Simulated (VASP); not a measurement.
# Te2Mo in VASP: single point with PBEsol+D4

Aim: the single point of Te2Mo with PBEsol+D4.

All numbers are computed with VASP 6.6.1; they aren't measurements. Logs are shortened: lines on timing, memory, paths and dates and some standing lists are left out, and cuts for length are marked.

## (1) The cell of the first run

The cell holds a slab with vacuum, 3 atoms: a = 3.464 Å, b = 3.464 Å, c = 25.460 Å, α = 90.00°, β = 90.00°, γ = 120.00°.

## (2) Single point, PBEsol+D4

Contents of INCAR:

```
PREC = Accurate
ENCUT = 400
EDIFF = 1E-6
ISMEAR = 0
SIGMA = 0.04
LREAL = False
LASPH = True
NELM = 120
ALGO = Normal
ISIF = 2
LWAVE = False
LCHARG = False
LDIPOL = True
IDIPOL = 3
DIPOL = 0.5 0.5 0.351
GGA = PS
IVDW = 13
NBANDS = 20
GGA_COMPAT = False
NELMDL = -8
```

Contents of KPOINTS:

```
Automatic mesh
0
Gamma
  12 12 1
```

Contents of POSCAR:

```
Te2Mo
1.0
    3.4639827934      0.0000000000      0.0000000000
   -1.7319913967      2.9998970974      0.0000000000
    0.0000000000      0.0000000000     25.4600000000
Te Mo
2 1
Direct
    0.6666666667      0.3333333333      0.2794744666
    0.6666666667      0.3333333333      0.4216212943
    0.3333333333      0.6666666667      0.3505271648
```

Potentials or basis: VASP PAW PBE potentials, release 64 (Te, Mo_sv).

Run with:

```
$ cat potpaw_PBE.64/Te/POTCAR potpaw_PBE.64/Mo_sv/POTCAR > POTCAR
$ mpirun -np 1 vasp_std > vasp.out
```

OUTCAR:

```text
PREC = Accurate
   ENCUT = 400
   EDIFF = 1E-6
   ISMEAR = 0
   LREAL = False
   LASPH = True
   NELM = 120
   ISIF = 2
   GGA = PS
   IVDW = 13
   NELMDL = -8

 ion  position               nearest neighbor table
   1  0.667  0.333  0.279-   3 2.70   3 2.70   3 2.70   2 3.62
   2  0.667  0.333  0.422-   3 2.70   3 2.70   3 2.70   1 3.62
   3  0.333  0.667  0.351-   1 2.70   1 2.70   1 2.70   2 2.70   2 2.70   2 2.70

  LATTYP: Found a hexagonal cell.
 ALAT       =     3.4639827934
 C/A-ratio  =     7.3499210356

  Lattice vectors:

 A1 = (   3.4639827934,   0.0000000000,   0.0000000000)
 A2 = (  -1.7319913967,   2.9998970974,   0.0000000000)
 A3 = (   0.0000000000,   0.0000000000,  25.4600000000)

Analysis of symmetry for initial positions (statically):
=====================================================================
 Subroutine PRICEL returns:
 Original cell was already a primitive cell.

 Routine SETGRP: Setting up the symmetry group for a
 hexagonal supercell.

 Subroutine GETGRP returns: Found  6 space group operations
 (whereof  6 operations were pure point group operations)
 out of a pool of 24 trial point group operations.

The static configuration has the point symmetry C_3v.

Analysis of symmetry for dynamics (positions and initial velocities):
=====================================================================
 Subroutine PRICEL returns:
 Original cell was already a primitive cell.

 Routine SETGRP: Setting up the symmetry group for a
 hexagonal supercell.

 Subroutine GETGRP returns: Found  6 space group operations
 (whereof  6 operations were pure point group operations)
 out of a pool of 24 trial point group operations.

The dynamic configuration has the point symmetry C_3v.

 Subroutine INISYM returns: Found  6 space group operations
 (whereof  6 operations are pure point group operations),
 and found     1 'primitive' translations

----------------------------------------------------------------------------------------

                                     Primitive cell

  volume of cell :     264.5699

  direct lattice vectors                    reciprocal lattice vectors
     3.463982793  0.000000000  0.000000000     0.288685037  0.166672384  0.000000000
    -1.731991397  2.999897097  0.000000000     0.000000000  0.333344767  0.000000000
     0.000000000  0.000000000 25.460000000     0.000000000  0.000000000  0.039277298

  length of vectors
     3.463982793  3.463982793 25.460000000     0.333344767  0.333344767  0.039277298

  position of ions in fractional coordinates (direct lattice)
     0.666666667  0.333333333  0.279474467
     0.666666667  0.333333333  0.421621294
     0.333333333  0.666666667  0.350527165

  ion indices of the primitive-cell ions
   primitive index   ion index
                 1           1
                 2           2
                 3           3

----------------------------------------------------------------------------------------

 KPOINTS: Automatic mesh

Automatic generation of k-mesh.
 Grid dimensions read from file:
 generate k-points for:   12   12    1

 Generating k-lattice:

  Cartesian coordinates                     Fractional coordinates (reciprocal lattice)
     0.024057086  0.013889365  0.000000000     0.083333333  0.000000000  0.000000000
     0.000000000  0.027778731  0.000000000     0.000000000  0.083333333  0.000000000
     0.000000000  0.000000000  0.039277298     0.000000000  0.000000000  1.000000000

  Length of vectors
     0.027778731  0.027778731  0.039277298

  Shift w.r.t. Gamma in fractional coordinates (k-lattice)
     0.000000000  0.000000000  0.000000000

 Subroutine IBZKPT returns following result:
 ===========================================

 Found     19 irreducible k-points:

 Following reciprocal coordinates:
            Coordinates               Weight
  0.000000  0.000000  0.000000      1.000000
  0.083333 -0.000000  0.000000      6.000000
  0.166667 -0.000000  0.000000      6.000000
  0.250000 -0.000000  0.000000      6.000000
  0.333333  0.000000  0.000000      6.000000
  0.416667 -0.000000  0.000000      6.000000
[... 11 lines left out ...]
  0.333333  0.250000  0.000000     12.000000
  0.333333  0.333333  0.000000      2.000000
   k-points           NKPTS =     19   k-points in BZ     NKDIM =     19   number of bands    NBANDS=     20
   number of dos      NEDOS =    301   number of ions     NIONS =      3
   total plane-waves  NPLWV =  96768
   dimension x,y,z NGX =    24 NGY =   24 NGZ =  168
   dimension x,y,z NGXF=    48 NGYF=   48 NGZF=  336
   ions per type =               2   1
   NGX,Y,Z   is equivalent  to a cutoff of  11.52, 11.52, 10.97 a.u.
   NGXF,Y,Z  is equivalent  to a cutoff of  23.04, 23.04, 21.94 a.u.
 SYSTEM =  unknown system
   PREC   = accura    normal or accurate (medium, high low for compatibility)
   ISTART =      0    job   : 0-new  1-cont  2-samecut
   ICHARG =      2    charge: 1-file 2-atom 10-const
   ISPIN  =      1    spin polarized calculation?
   LNONCOLLINEAR =      F non collinear calculations
   LSORBIT =      F    spin-orbit coupling
   LASPH  =      T    aspherical Exc in radial PAW
   ENCUT  =  400.0 eV  29.40 Ry    5.42 a.u.   5.65  5.65 41.52*2*pi/ulx,y,z
   NELM   =    120;   NELMIN=  2; NELMDL= -8     # of ELM steps
   EDIFF  = 0.1E-05   stopping-criterion for ELM
   LREAL  =      F    real-space projection
   EDIFFG = 0.1E-04   stopping-criterion for IOM
   NSW    =      0    number of steps for IOM
   IBRION =     -1    ionic relax: 0-MD 1-quasi-New 2-CG
   NFREE  =      0    steps in history (QN), initial steepest desc. (CG)
   ISIF   =      2    stress and relaxation
   ISYM   =      2    0-nonsym 1-usesym 2-fastsym
   POTIM  = 0.5000    time-step for ionic-motion
   TEBEG  =    0.0;   TEEND  =   0.0 temperature during run
   PSTRESS=    0.0 pullay stress
   NELECT =      26.0000    total number of electrons
   NUPDOWN=      -1.0000    fix difference up-down
   EMIN   =  10.00;   EMAX   =-10.00  energy-range for DOS
   EFERMI =   0.00;   METHOD = LEGACY
   ISMEAR =     0;   SIGMA  =   0.04  broadening in eV -4-tet -1-fermi 0-gaus
   EFERMI_NEDOS =   21; number of points for ismear=-14 and -15
   IALGO  =     38    algorithm
   IMIX   =      4    mixing-type and parameters
     AMIX     =   0.40;   BMIX     =  1.00
     AMIX_MAG =   1.60;   BMIX_MAG =  1.00
  volume/ion in A,a.u.               =      88.19       595.14
  Fermi-wavevector in a.u.,A,eV,Ry     =   0.755473  1.427638  7.765388  0.570740
  Thomas-Fermi vector in A             =   1.853376
   LORBIT       =      0    0 simple, 1 ext, 2 COOP (PROOUT), +10 PAW based schemes
   GGA     = PS    functional components
   LHFCALC =     F    Hartree Fock is set to
   AEXX    =    0.0000 exact exchange contribution
   IVDW    =    13    specifies the selected vdW correction
   LEPSILON=     F    determine dielectric tensor
   LRPA    =     F    only Hartree local field effects (RPA)
 non-spin polarized calculation
 Gauss-broadening in eV      SIGMA  =   0.04
  energy-cutoff  :      400.00
  volume of cell :      264.57
 maximum number of plane-waves:      4839
 NGX is ok and might be reduce to    24
   NGX = 11   NGY = 11   NGZ = 83

 dipolmoment           0.000000      0.000000      0.000045 electrons x Angstroem

 number of electron      26.0000004 magnetization

 dipolmoment           0.000000      0.000000     -0.000083 electrons x Angstroem

 Free energy of the ion-electron system (eV)
  ---------------------------------------------------
  ext. energy  EPLUGINS =         0.00000000
  ---------------------------------------------------
  free energy    TOTEN  =       -19.60822361 eV

  energy without entropy =      -19.60822361  energy(sigma->0) =      -19.60822361

 E-fermi :  -0.9729     XC(G=0):  -3.3747

 val. band max:       -1.2982894537   @ k =   0.3333   0.3333   0.0000
 cond. band min:      -0.0294525400   @ k =   0.3333   0.3333   0.0000
 fundamental gap:      1.2688369137
 Fermi energy:        -0.9728931952

 k-point     1 :       0.0000    0.0000    0.0000
  band No.  band energies     occupation
      1     -61.8009      2.00000
      2     -36.0370      2.00000
      3     -35.8578      2.00000
      4     -35.8578      2.00000
      5     -14.1739      2.00000
      6     -13.2074      2.00000
[... 12 lines left out ...]
     19       3.2574      0.00000
     20       3.7662      0.00000

 k-point     2 :       0.0833   -0.0000    0.0000
  band No.  band energies     occupation
      1     -61.8001      2.00000
      2     -36.0347      2.00000
      3     -35.8684      2.00000
      4     -35.8602      2.00000
      5     -14.0696      2.00000
      6     -13.1344      2.00000
[... 12 lines left out ...]
     19       3.3798      0.00000
     20       3.8910      0.00000

 k-point     3 :       0.1667   -0.0000    0.0000
  band No.  band energies     occupation
      1     -61.7978      2.00000
      2     -36.0283      2.00000
      3     -35.8972      2.00000
      4     -35.8669      2.00000
      5     -13.7657      2.00000
      6     -12.9219      2.00000
[... 12 lines left out ...]
     19       3.7344      0.00000
     20       4.2314      0.00000

 k-point     4 :       0.2500   -0.0000    0.0000
  band No.  band energies     occupation
      1     -61.7948      2.00000
      2     -36.0195      2.00000
      3     -35.9362      2.00000
      4     -35.8760      2.00000
      5     -13.2927      2.00000
      6     -12.5931      2.00000
[... 314 lines left out ...]
 k-point    18 :       0.3333    0.2500    0.0000
  band No.  band energies     occupation
      1     -61.7874      2.00000
      2     -35.9987      2.00000
      3     -35.9869      2.00000
      4     -35.9386      2.00000
      5     -11.7092      2.00000
      6     -11.5176      2.00000
[... 12 lines left out ...]
     19       4.7468      0.00000
     20       5.8607      0.00000

 k-point    19 :       0.3333    0.3333    0.0000
  band No.  band energies     occupation
      1     -61.7870      2.00000
      2     -35.9975      2.00000
      3     -35.9757      2.00000
      4     -35.9561      2.00000
      5     -11.5958      2.00000
      6     -11.4377      2.00000
[... 12 lines left out ...]
     19       3.9207      0.00000
     20       6.0528      0.00000

------------------------ aborting loop because EDIFF is reached ----------------------------------------

 vacuum level on the upper side and lower side of the slab       (xc-potential included)        -0.007        -0.005

  DFT-D4 for vdW energy calculation

  Edisp (eV):   -0.68704

  FORCE on cell =-STRESS in cart. coord.  units (eV):
  Direction    XX          YY          ZZ          XY          YZ          ZX
  --------------------------------------------------------------------------------------
  -------------------------------------------------------------------------------------
  Total      -0.07151    -0.07151     0.01911     0.00000    -0.00000     0.00000
  in kB      -0.43308    -0.43308     0.11574     0.00000    -0.00000     0.00000
  external pressure =       -0.25 kB  Pullay stress =        0.00 kB

 VOLUME and BASIS-vectors are now :
 -----------------------------------------------------------------------------
  energy-cutoff  :      400.00
  volume of cell :      264.57
      direct lattice vectors                 reciprocal lattice vectors
     3.463982793  0.000000000  0.000000000     0.288685037  0.166672384  0.000000000
    -1.731991397  2.999897097  0.000000000     0.000000000  0.333344767  0.000000000
     0.000000000  0.000000000 25.460000000     0.000000000  0.000000000  0.039277298

 POSITION                                       TOTAL-FORCE (eV/Angst)
 -----------------------------------------------------------------------------------
      1.73199      0.99997      7.11542         0.000000     -0.000000     -0.037563
      1.73199      0.99997     10.73448         0.000000     -0.000000      0.025017
     -0.00000      1.99993      8.92442        -0.000000      0.000000      0.012546
 -----------------------------------------------------------------------------------
    total drift:                                0.000000     -0.000000      0.001114

  FREE ENERGIE OF THE ION-ELECTRON SYSTEM (eV)
  ---------------------------------------------------
  free  energy   TOTEN  =       -20.2952669337 eV

  energy  without entropy=      -20.2952669337  energy(sigma->0) =      -20.29526693

 vacuum level on the upper side and lower side of the slab         3.610         3.612
```

It took 2.3 min on 1 thread of Intel Xeon (Emerald Rapids), shared host; peak memory 0.32 GiB.

Results:

| Item | Value |
| --- | --- |
| Free energy | -20.2953 eV |
| Largest force | 0.038 eV/Å |
| Band gap on the k mesh | 1.27 eV |
| Dispersion energy per atom | -0.229 eV |

Forces on the atoms (eV/Å):
```
Te   0.000  0.000 -0.038
Te   0.000  0.000  0.025
Mo   0.000  0.000  0.013
```

Caveat: the PAW data sets were made with another functional, which shifts forces and pressure a little; spin-orbit coupling is left out, which moves the levels of the heavy elements.
